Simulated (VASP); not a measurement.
Write the native input for VASP 6.6.1 that does the following.

| Item | Value |
| --- | --- |
| Task | single point |
| Functional | PBE-based screened hybrid with 24.2 % exact exchange |
| Potentials or basis | VASP PAW PBE potentials, release 64 (Mg, B, Fe) |
| Cutoff | 520 eV |
| k mesh | 4 × 4 × 4 |
| Occupations | fermi-dirac, width 0.0215 eV |
| Spin | no spin polarisation |
| Dipole correction | no |
| Grid for exact exchange (PRECFOCK) | Normal |
| Share of exact exchange | 0.242 |
| Further INCAR settings | ALGO = Normal; EDIFF = 1e-06; NBANDS = 20 |
| Screening parameter | 0.322 1/Å |

Crystal: MgFe2B2.

```
Mg B Fe
1.0
     2.96626    0.00000    0.00000
     1.48313   -5.60473    0.00000
     0.00000    0.00000   -2.91755
Mg B Fe
1 2 2
Cartesian
  0.0000 0.0000 0.0000
  1.4831 -3.1387 0.0000
  2.9663 -2.4661 0.0000
  1.4831 -1.6590 -1.4588
  2.9663 -3.9457 -1.4588
```

The input as run:

POSCAR

```
MgFe2B2
1.0
    2.9662570000      0.0000000000      0.0000000000
    1.4831280000     -5.6047340000      0.0000000000
    0.0000000000      0.0000000000     -2.9175470000
Mg B Fe
1 2 2
Direct
    0.0000000000      0.0000000000      0.0000000000
    0.2200000000      0.5600000000      0.0000000000
    0.7800000000      0.4400000000      0.0000000000
    0.3520000000      0.2960000000      0.5000000000
    0.6480000000      0.7040000000      0.5000000000
```

INCAR.step1

```
PREC = Accurate
ENCUT = 520
EDIFF = 1E-5
ISMEAR = -1
SIGMA = 0.0215
LREAL = False
LASPH = True
NELM = 120
ALGO = Normal
ISIF = 2
LWAVE = True
LCHARG = False
GGA = PE
NBANDS = 20
GGA_COMPAT = False
```

INCAR.step2

```
PREC = Accurate
ENCUT = 520
EDIFF = 1E-6
ISMEAR = -1
SIGMA = 0.0215
LREAL = False
LASPH = True
NELM = 120
ALGO = Normal
ISIF = 2
LWAVE = False
LCHARG = False
GGA = PE
LHFCALC = True
AEXX = 0.242
HFSCREEN = 0.322
PRECFOCK = Normal
ISTART = 1
NBANDS = 20
GGA_COMPAT = False
```

KPOINTS

```
regular mesh
0
Gamma
  4 4 4
```

Potentials or basis: VASP PAW PBE potentials, release 64 (Mg, B, Fe).

The run is started by

```console
$ cat potpaw_PBE.64/Mg/POTCAR potpaw_PBE.64/B/POTCAR potpaw_PBE.64/Fe/POTCAR > POTCAR
$ cp INCAR.step1 INCAR
$ mpirun -np 1 vasp_std > vasp.out
$ cp INCAR.step2 INCAR
$ mpirun -np 1 vasp_std > vasp.out
```

It gave:

The pressure is -6.0 GPa. The largest force is 2.153 eV/Å and the band gap on the k mesh is zero (bands 12 and 13 overlap by 0.97 eV).

Caveat: the k points lie up to 0.55 Å⁻¹ apart, too coarse for converged energies and pressures of a metal; the PAW data sets were made with another functional, which shifts forces and pressure a little; the run has no spin polarisation.

Run time: 52 min on 1 thread of Intel(R) Xeon(R) Platinum 8488C (Sapphire Rapids), with other jobs on the host, peak memory 0.3 GiB.
